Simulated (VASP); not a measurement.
# Ga2Sb2CO in VASP: a series of runs

Runs on Ga2Sb2CO. Level: PBE+D3(BJ). Tasks: single point.

Everything below comes from runs of VASP 6.6.1. Logs are shortened: lines on timing, memory, paths and dates and some standing lists are left out, and cuts for length are marked.

## (1) The cell of the first run

The cell holds a slab with vacuum, 6 atoms: a = 4.334 Å, b = 4.334 Å, c = 23.320 Å, α = 90.00°, β = 90.00°, γ = 120.00°.

## (2) Single point, PBE+D3(BJ)

INCAR reads:

```
SYSTEM = Ga2Sb2CO
ALGO = Normal
DIPOL = 0.5 0.5 0.361
EDIFF = 1E-6
ENCUT = 520
GGA = PE
IDIPOL = 3
ISIF = 2
ISMEAR = 0
IVDW = 12
LASPH = .True.
LCHARG = .False.
LDIPOL = .True.
LREAL = .False.
LWAVE = .False.
NBANDS = 32
NELM = 100
PREC = Accurate
SIGMA = 0.1
```

KPOINTS reads:

```
k-points
0
Gamma
  6 6 1
  0 0 0
```

POSCAR reads:

```
Ga2Sb2CO
1.0
    4.3343814621      0.0000000000      0.0000000000
   -2.1671907311      3.7536844559      0.0000000000
    0.0000000000      0.0000000000     23.3197422777
Sb Ga O C
2 2 1 1
Direct
    0.0000000000      0.0000000000      0.1715284823
    0.3333333333      0.6666666667      0.3301590654
    0.3333333333      0.6666666667      0.2094685204
    0.6666666667      0.3333333333      0.3632005095
    0.8888888889      1.0000000000      0.5218643557
    0.8888888889      1.0000000000      0.5711787943
```

Potentials or basis: VASP PAW PBE potentials, release 64 (Sb, Ga_d, O, C).

The run is started by

```console
$ cat potpaw_PBE.64/Sb/POTCAR potpaw_PBE.64/Ga_d/POTCAR potpaw_PBE.64/O/POTCAR potpaw_PBE.64/C/POTCAR > POTCAR
$ mpirun -np 1 vasp_std > vasp.out
```

OUTCAR:

```text
SYSTEM = Ga2Sb2CO
   EDIFF = 1E-6
   ENCUT = 520
   GGA = PE
   ISIF = 2
   ISMEAR = 0
   IVDW = 12
   LASPH = .True.
   LREAL = .False.
   NELM = 100
   PREC = Accurate
 IVDW          = 12

 ion  position               nearest neighbor table
   1  0.000  0.000  0.172-   3 2.65   3 2.65   3 2.65
   2  0.333  0.667  0.330-   4 2.62   4 2.62   4 2.62   3 2.81
   3  0.333  0.667  0.209-   1 2.65   1 2.65   1 2.65   2 2.81
   4  0.667  0.333  0.363-   2 2.62   2 2.62   2 2.62
   5  0.889  0.000  0.522-   6 1.15
   6  0.889  0.000  0.571-   5 1.15

  LATTYP: Found a hexagonal cell.
 ALAT       =     4.3343814621
 C/A-ratio  =     5.3801776520

  Lattice vectors:

 A1 = (   4.3343814621,   0.0000000000,   0.0000000000)
 A2 = (  -2.1671907311,   3.7536844559,   0.0000000000)
 A3 = (   0.0000000000,   0.0000000000,  23.3197422777)

Analysis of symmetry for initial positions (statically):
=====================================================================
 Subroutine PRICEL returns:
 Original cell was already a primitive cell.

 Routine SETGRP: Setting up the symmetry group for a
 hexagonal supercell.

 Subroutine GETGRP returns: Found  1 space group operations
 (whereof  1 operations were pure point group operations)
 out of a pool of 24 trial point group operations.

The static configuration has the point symmetry C_1 .

Analysis of symmetry for dynamics (positions and initial velocities):
=====================================================================
 Subroutine PRICEL returns:
 Original cell was already a primitive cell.

 Routine SETGRP: Setting up the symmetry group for a
 hexagonal supercell.

 Subroutine GETGRP returns: Found  1 space group operations
 (whereof  1 operations were pure point group operations)
 out of a pool of 24 trial point group operations.

The dynamic configuration has the point symmetry C_1 .

 Subroutine INISYM returns: Found  1 space group operations
 (whereof  1 operations are pure point group operations),
 and found     1 'primitive' translations

----------------------------------------------------------------------------------------

                                     Primitive cell

  volume of cell :     379.4099

  direct lattice vectors                    reciprocal lattice vectors
     4.334381462  0.000000000  0.000000000     0.230713427  0.133202459  0.000000000
    -2.167190731  3.753684456  0.000000000     0.000000000  0.266404918  0.000000000
     0.000000000  0.000000000 23.319742278     0.000000000  0.000000000  0.042882121

  length of vectors
     4.334381462  4.334381462 23.319742278     0.266404918  0.266404918  0.042882121

  position of ions in fractional coordinates (direct lattice)
     0.000000000  0.000000000  0.171528482
     0.333333333  0.666666667  0.330159065
     0.333333333  0.666666667  0.209468520
     0.666666667  0.333333333  0.363200509
     0.888888889  0.000000000  0.521864356
     0.888888889  0.000000000  0.571178794

  ion indices of the primitive-cell ions
   primitive index   ion index
                 1           1
                 2           2
                 3           3
                 4           4
                 5           5
                 6           6

----------------------------------------------------------------------------------------

 KPOINTS: k-points

Automatic generation of k-mesh.
 Grid dimensions read from file:
 generate k-points for:    6    6    1

 Generating k-lattice:

  Cartesian coordinates                     Fractional coordinates (reciprocal lattice)
     0.038452238  0.022200410  0.000000000     0.166666667  0.000000000  0.000000000
     0.000000000  0.044400820  0.000000000     0.000000000  0.166666667  0.000000000
     0.000000000  0.000000000  0.042882121     0.000000000  0.000000000  1.000000000

  Length of vectors
     0.044400820  0.044400820  0.042882121

  Shift w.r.t. Gamma in fractional coordinates (k-lattice)
     0.000000000  0.000000000  0.000000000

 Subroutine IBZKPT returns following result:
 ===========================================

 Found     20 irreducible k-points:

 Following reciprocal coordinates:
            Coordinates               Weight
  0.000000  0.000000  0.000000      1.000000
  0.166667  0.000000  0.000000      2.000000
  0.000000  0.166667  0.000000      2.000000
 -0.166667  0.166667  0.000000      2.000000
  0.333333  0.000000  0.000000      2.000000
  0.000000  0.333333  0.000000      2.000000
[... 12 lines left out ...]
  0.500000 -0.166667  0.000000      2.000000
  0.333333  0.333333  0.000000      2.000000
   k-points           NKPTS =     20   k-points in BZ     NKDIM =     20   number of bands    NBANDS=     32
   number of dos      NEDOS =    301   number of ions     NIONS =      6
   total plane-waves  NPLWV = 184320
   dimension x,y,z NGX =    32 NGY =   32 NGZ =  180
   dimension x,y,z NGXF=    64 NGYF=   64 NGZF=  360
   ions per type =               2   2   1   1
   NGX,Y,Z   is equivalent  to a cutoff of  12.27, 12.27, 12.83 a.u.
   NGXF,Y,Z  is equivalent  to a cutoff of  24.55, 24.55, 25.66 a.u.
 SYSTEM =  Ga2Sb2CO
   PREC   = accura    normal or accurate (medium, high low for compatibility)
   ISTART =      0    job   : 0-new  1-cont  2-samecut
   ICHARG =      2    charge: 1-file 2-atom 10-const
   ISPIN  =      1    spin polarized calculation?
   LNONCOLLINEAR =      F non collinear calculations
   LSORBIT =      F    spin-orbit coupling
   LASPH  =      T    aspherical Exc in radial PAW
   ENCUT  =  520.0 eV  38.22 Ry    6.18 a.u.   8.06  8.06 43.36*2*pi/ulx,y,z
   NELM   =    100;   NELMIN=  2; NELMDL= -5     # of ELM steps
   EDIFF  = 0.1E-05   stopping-criterion for ELM
   LREAL  =      F    real-space projection
   EDIFFG = 0.1E-04   stopping-criterion for IOM
   NSW    =      0    number of steps for IOM
   IBRION =     -1    ionic relax: 0-MD 1-quasi-New 2-CG
   NFREE  =      0    steps in history (QN), initial steepest desc. (CG)
   ISIF   =      2    stress and relaxation
   ISYM   =      2    0-nonsym 1-usesym 2-fastsym
   POTIM  = 0.5000    time-step for ionic-motion
   TEBEG  =    0.0;   TEEND  =   0.0 temperature during run
   PSTRESS=    0.0 pullay stress
   NELECT =      46.0000    total number of electrons
   NUPDOWN=      -1.0000    fix difference up-down
   EMIN   =  10.00;   EMAX   =-10.00  energy-range for DOS
   EFERMI =   0.00;   METHOD = LEGACY
   ISMEAR =     0;   SIGMA  =   0.10  broadening in eV -4-tet -1-fermi 0-gaus
   EFERMI_NEDOS =   21; number of points for ismear=-14 and -15
   IALGO  =     38    algorithm
   IMIX   =      4    mixing-type and parameters
     AMIX     =   0.40;   BMIX     =  1.00
     AMIX_MAG =   1.60;   BMIX_MAG =  1.00
  volume/ion in A,a.u.               =      63.23       426.73
  Fermi-wavevector in a.u.,A,eV,Ry     =   0.810260  1.531170  8.932521  0.656522
  Thomas-Fermi vector in A             =   1.919403
   LORBIT       =      0    0 simple, 1 ext, 2 COOP (PROOUT), +10 PAW based schemes
   GGA     = PE    functional components
   LHFCALC =     F    Hartree Fock is set to
   AEXX    =    0.0000 exact exchange contribution
   IVDW    =    12    specifies the selected vdW correction
   LEPSILON=     F    determine dielectric tensor
   LRPA    =     F    only Hartree local field effects (RPA)
 non-spin polarized calculation
 Gauss-broadening in eV      SIGMA  =   0.10
  energy-cutoff  :      520.00
  volume of cell :      379.41
 maximum number of plane-waves:     10242
   NGX = 17   NGY = 17   NGZ = 87

 dipolmoment           0.000000      0.000000      0.000059 electrons x Angstroem

 number of electron      46.0000013 magnetization

 dipolmoment           0.000000      0.000000     -0.095000 electrons x Angstroem

 Free energy of the ion-electron system (eV)
  ---------------------------------------------------
  ext. energy  EPLUGINS =         0.00000000
  ---------------------------------------------------
  free energy    TOTEN  =       -28.26966898 eV

  energy without entropy =      -28.26328216  energy(sigma->0) =      -28.26647557

 E-fermi :  -0.9345     XC(G=0):  -4.2332

 val. band max:       -0.9543985483   @ k =   0.0000   0.0000   0.0000
 cond. band min:      -0.9100833468   @ k =   0.3333   0.3333   0.0000
 fundamental gap:      0.0443152015
 Fermi energy:        -0.9344599539

 k-point     1 :       0.0000    0.0000    0.0000
  band No.  band energies     occupation
      1     -26.7909      2.00000
      2     -16.4920      2.00000
      3     -16.4457      2.00000
      4     -16.4456      2.00000
      5     -16.3848      2.00000
      6     -16.3847      2.00000
[... 24 lines left out ...]
     31       2.4674      0.00000
     32       2.7128      0.00000

 k-point     2 :       0.1667    0.0000    0.0000
  band No.  band energies     occupation
      1     -26.7893      2.00000
      2     -16.4883      2.00000
      3     -16.4500      2.00000
      4     -16.4457      2.00000
      5     -16.3871      2.00000
      6     -16.3807      2.00000
[... 24 lines left out ...]
     31       2.9000      0.00000
     32       2.9595      0.00000
[... 593 lines left out ...]
     31       3.7435      0.00000
     32       4.1476      0.00000

 k-point    20 :       0.3333    0.3333    0.0000
  band No.  band energies     occupation
      1     -26.7831      2.00000
      2     -16.4722      2.00000
      3     -16.4653      2.00000
      4     -16.4487      2.00000
      5     -16.3927      2.00000
      6     -16.3690      2.00000
[... 24 lines left out ...]
     31       4.3533      0.00000
     32       4.5959      0.00000

------------------------ aborting loop because EDIFF is reached ----------------------------------------

 vacuum level on the upper side and lower side of the slab       (xc-potential included)        -0.524         0.511

 Edisp (eV)   -0.97221

 E8    (eV) :    -0.4545

  FORCE on cell =-STRESS in cart. coord.  units (eV):
  Direction    XX          YY          ZZ          XY          YZ          ZX
  --------------------------------------------------------------------------------------
  -------------------------------------------------------------------------------------
  Total      -0.05614    -0.05643    -1.23836    -0.00060     0.00087     0.00738
  in kB      -0.23708    -0.23831    -5.22937    -0.00254     0.00368     0.03115
  external pressure =       -1.90 kB  Pullay stress =        0.00 kB

 VOLUME and BASIS-vectors are now :
 -----------------------------------------------------------------------------
  energy-cutoff  :      520.00
  volume of cell :      379.41
      direct lattice vectors                 reciprocal lattice vectors
     4.334381462  0.000000000  0.000000000     0.230713427  0.133202459  0.000000000
    -2.167190731  3.753684456  0.000000000     0.000000000  0.266404918  0.000000000
     0.000000000  0.000000000 23.319742278     0.000000000  0.000000000  0.042882121

 POSITION                                       TOTAL-FORCE (eV/Angst)
 -----------------------------------------------------------------------------------
      0.00000      0.00000      4.00000        -0.000440     -0.000233      0.170514
     -0.00000      2.50246      7.69922        -0.000881      0.000251     -0.012314
     -0.00000      2.50246      4.88475         0.000009      0.000039     -0.147784
      2.16719      1.25123      8.46974        -0.000738     -0.000110      0.025260
      3.85278      0.00000     12.16974         0.003137      0.000036      0.678907
      3.85278      0.00000     13.31974        -0.001087      0.000018     -0.714582
 -----------------------------------------------------------------------------------
    total drift:                                0.000283     -0.000016      0.001831

  FREE ENERGIE OF THE ION-ELECTRON SYSTEM (eV)
  ---------------------------------------------------
  free  energy   TOTEN  =       -29.2418790488 eV

  energy  without entropy=      -29.2354922217  energy(sigma->0) =      -29.23868564

 vacuum level on the upper side and lower side of the slab         2.872         3.931
```

Wall time 6.8 min (1 thread of Intel Xeon Platinum 8175M at 2.50GHz (Skylake/Cascade Lake), shared host); peak memory 0.62 GiB.

Results:

* Free energy: -29.2419 eV
* Largest force: 0.715 eV/Å
* Band gap on the k mesh: 0.04 eV (least direct gap 0.14 eV)
* Dispersion energy per atom: -0.162 eV

Forces on the atoms (eV/Å):
```
Sb   0.000  0.000  0.171
Sb  -0.001  0.000 -0.012
Ga   0.000  0.000 -0.148
Ga  -0.001  0.000  0.025
O    0.003  0.000  0.679
C   -0.001  0.000 -0.715
```

Caveat: spin-orbit coupling is left out, which moves the levels of the heavy elements.

## (3) Single point, PBE+D3(BJ)

INCAR reads:

```
PREC = Accurate ; ENCUT = 520
EDIFF = 1E-7 ; ISMEAR = 0
SIGMA = 0.1 ; LREAL = F
LASPH = T ; NELM = 80
ALGO = Normal ; ISIF = 2
LWAVE = F ; LCHARG = F
LDIPOL = T ; IDIPOL = 3
DIPOL = 0.5 0.5 0.361 ; GGA = PE
IVDW = 12 ; NBANDS = 32
```

KPOINTS reads:

```
regular mesh
0
Gamma
  6 6 1
```

Changes to POSCAR since step 2:

```diff
@@ -12,3 +12,3 @@
     0.6666666667      0.3333333333      0.3632005095
-    0.8888888889      1.0000000000      0.5218643557
-    0.8888888889      1.0000000000      0.5711787943
+    1.3333333333      0.5555555556      0.5218643557
+    1.3333333333      0.5555555556      0.5711787943
```

Potentials or basis: VASP PAW PBE potentials, release 64 (Sb, Ga_d, O, C).

The run is started by

```console
$ cat potpaw_PBE.64/Sb/POTCAR potpaw_PBE.64/Ga_d/POTCAR potpaw_PBE.64/O/POTCAR potpaw_PBE.64/C/POTCAR > POTCAR
$ mpirun -np 1 vasp_std > vasp.out
```

Run time: 7.3 min. Hardware: 1 thread of Intel Xeon Platinum 8175M at 2.50GHz (Skylake/Cascade Lake), shared host; peak memory 0.63 GiB.

The run converged. Its results:

* Free energy: -29.2377 eV
* Largest force: 0.715 eV/Å
* Band gap on the k mesh: 0.04 eV (least direct gap 0.15 eV)
* Dispersion energy per atom: -0.162 eV

Forces on the atoms (eV/Å):
```
Sb  -0.001  0.001  0.169
Sb   0.001  0.000 -0.023
Ga   0.000  0.000 -0.143
Ga   0.000  0.001  0.022
O    0.000 -0.002  0.691
C    0.000  0.001 -0.715
```

Levels at points of the mesh, in eV from the valence-band top:
```tsv
k point	band 19	band 20	band 21	band 22	band 23	band 24	band 25	band 26	band 27	band 28
(0.00, 0.00, 0.00)	-2.11	-1.12	-1.12	0.00	0.00	0.15	0.88	1.47	1.47	1.71
(0.50, 0.00, 0.00)	-5.69	-2.52	-2.46	-1.30	-1.19	0.39	0.70	1.18	1.33	1.66
(0.00, 0.50, 0.00)	-5.69	-2.52	-2.46	-1.30	-1.19	0.40	0.69	1.18	1.33	1.66
(0.50, 0.50, 0.00)	-5.69	-2.52	-2.46	-1.30	-1.19	0.39	0.70	1.18	1.33	1.66
```

Caveat: spin-orbit coupling is left out, which moves the levels of the heavy elements.

## (4) Single point, PBE+D3(BJ)

INCAR reads:

```
SYSTEM = Ga2Sb2CO
ALGO = Normal
DIPOL = 0.5 0.5 0.361
EDIFF = 1E-6
ENCUT = 520
GGA = PE
IDIPOL = 3
ISIF = 2
ISMEAR = 0
IVDW = 12
LASPH = .TRUE.
LCHARG = .TRUE.
LDIPOL = .TRUE.
LELF = .TRUE.
LREAL = .FALSE.
LVACPOTAV = .TRUE.
LVHAR = .TRUE.
LWAVE = .FALSE.
NBANDS = 32
NELM = 60
PREC = Accurate
SIGMA = 0.1
```

KPOINTS reads:

```
k-points
0
G
  6 6 1
  0 0 0
```

Changes to POSCAR since step 3:

```diff
@@ -12,3 +12,3 @@
     0.6666666667      0.3333333333      0.3632005095
-    1.3333333333      0.5555555556      0.5218643557
-    1.3333333333      0.5555555556      0.5711787943
+    0.8888888889      1.2222222222      0.5218643557
+    0.8888888889      1.2222222222      0.5711787943
```

The run is started by

```console
$ cat potpaw_PBE.64/Sb/POTCAR potpaw_PBE.64/Ga_d/POTCAR potpaw_PBE.64/O/POTCAR potpaw_PBE.64/C/POTCAR > POTCAR
$ mpirun -np 1 vasp_std > vasp.out
```

It took 6 min on 1 thread of Intel Xeon Platinum 8175M at 2.50GHz (Skylake/Cascade Lake), shared host; peak memory 0.63 GiB.

The run converged. Its results:

```
Free energy                : -29.2398 eV
Largest force              : 0.714 eV/Å
Band gap on the k mesh     : 0.05 eV (least direct gap 0.13 eV)
Dispersion energy per atom : -0.162 eV
```

Forces on the atoms (eV/Å):
```
Sb   0.001  0.000  0.172
Sb  -0.002  0.001 -0.012
Ga   0.000  0.000 -0.150
Ga  -0.001  0.001  0.016
O    0.005 -0.004  0.688
C   -0.002  0.001 -0.714
```

Levels at points of the mesh, in eV from the valence-band top:
| k point | band 21 | band 22 | band 23 | band 24 | band 25 | band 26 |
| --- | --- | --- | --- | --- | --- | --- |
| (0.00, 0.00, 0.00) | -1.13 | 0.00 | 0.00 | 0.13 | 0.88 | 1.43 |
| (0.50, 0.00, 0.00) | -2.47 | -1.30 | -1.20 | 0.41 | 0.66 | 1.17 |
| (0.00, 0.50, 0.00) | -2.47 | -1.30 | -1.19 | 0.41 | 0.65 | 1.17 |
| (0.50, 0.50, 0.00) | -2.47 | -1.30 | -1.19 | 0.38 | 0.67 | 1.17 |

Caveat: spin-orbit coupling is left out, which moves the levels of the heavy elements.

## (5) Single point, PBE+D3(BJ)

INCAR reads:

```
PREC = Accurate ; ENCUT = 520
EDIFF = 1E-7 ; ISMEAR = 0
SIGMA = 0.1 ; LREAL = False
LASPH = True ; NELM = 60
ALGO = Normal ; ISIF = 2
LWAVE = False ; LCHARG = True
LDIPOL = True ; IDIPOL = 3
DIPOL = 0.5 0.5 0.361 ; GGA = PE
IVDW = 12 ; LELF = True
LVHAR = True ; LVACPOTAV = True
NBANDS = 32
```

KPOINTS reads:

```
Automatic mesh
0
Gamma
  6 6 1
```

Changes to POSCAR since step 4:

```diff
@@ -12,3 +12,3 @@
     0.6666666667      0.3333333333      0.3632005095
-    0.8888888889      1.2222222222      0.5218643557
-    0.8888888889      1.2222222222      0.5711787943
+    1.5555555556      0.5555555556      0.5218643557
+    1.5555555556      0.5555555556      0.5711787943
```

The run is started by

```console
$ cat potpaw_PBE.64/Sb/POTCAR potpaw_PBE.64/Ga_d/POTCAR potpaw_PBE.64/O/POTCAR potpaw_PBE.64/C/POTCAR > POTCAR
$ mpirun -np 1 vasp_std > vasp.out
```

Run time: 8.1 min. Hardware: 1 thread of Intel Xeon Platinum 8175M at 2.50GHz (Skylake/Cascade Lake), shared host; peak memory 0.63 GiB.

It converged, with:

* Free energy: -29.2383 eV
* Largest force: 0.715 eV/Å
* Band gap on the k mesh: 0.05 eV (least direct gap 0.13 eV)
* Dispersion energy per atom: -0.162 eV

Forces in eV/Å, atoms in the order of the input:
```
Sb  -0.002  0.001  0.172
Sb   0.002 -0.001 -0.016
Ga   0.000  0.000 -0.149
Ga  -0.001  0.000  0.015
O    0.001  0.002  0.693
C    0.000 -0.001 -0.715
```

Levels at points of the mesh, in eV from the valence-band top:
| k point | band 20 | band 21 | band 22 | band 23 | band 24 | band 25 | band 26 | band 27 |
| --- | --- | --- | --- | --- | --- | --- | --- | --- |
| (0.00, 0.00, 0.00) | -1.13 | -1.13 | 0.00 | 0.00 | 0.13 | 0.88 | 1.42 | 1.42 |
| (0.50, 0.00, 0.00) | -2.53 | -2.47 | -1.30 | -1.19 | 0.40 | 0.64 | 1.17 | 1.28 |
| (0.00, 0.50, 0.00) | -2.53 | -2.47 | -1.30 | -1.19 | 0.39 | 0.65 | 1.17 | 1.28 |
| (0.50, 0.50, 0.00) | -2.53 | -2.47 | -1.30 | -1.20 | 0.40 | 0.66 | 1.17 | 1.28 |

Caveat: spin-orbit coupling is left out, which moves the levels of the heavy elements.

## (6) Overview

| cell | gap on the mesh (eV) | largest force (eV/Å) |
| --- | --- | --- |
| as given, atomic positions A | 0.04 | 0.71 |
| as given, atomic positions B | 0.04 | 0.71 |
| as given, atomic positions C | 0.05 | 0.71 |
| as given, atomic positions D | 0.05 | 0.71 |

Alike in all rows: task single point; level PBE+D3(BJ); potentials or basis VASP PAW PBE potentials, release 64 (Sb, Ga_d, O, C); no spin polarisation; k mesh 6 × 6 × 1; cutoff (eV) 520; smearing gaussian 0.1 eV.

Caveats: spin-orbit coupling is left out, which moves the levels of the heavy elements.

Absolute energies hang on the potentials; compare differences alone.
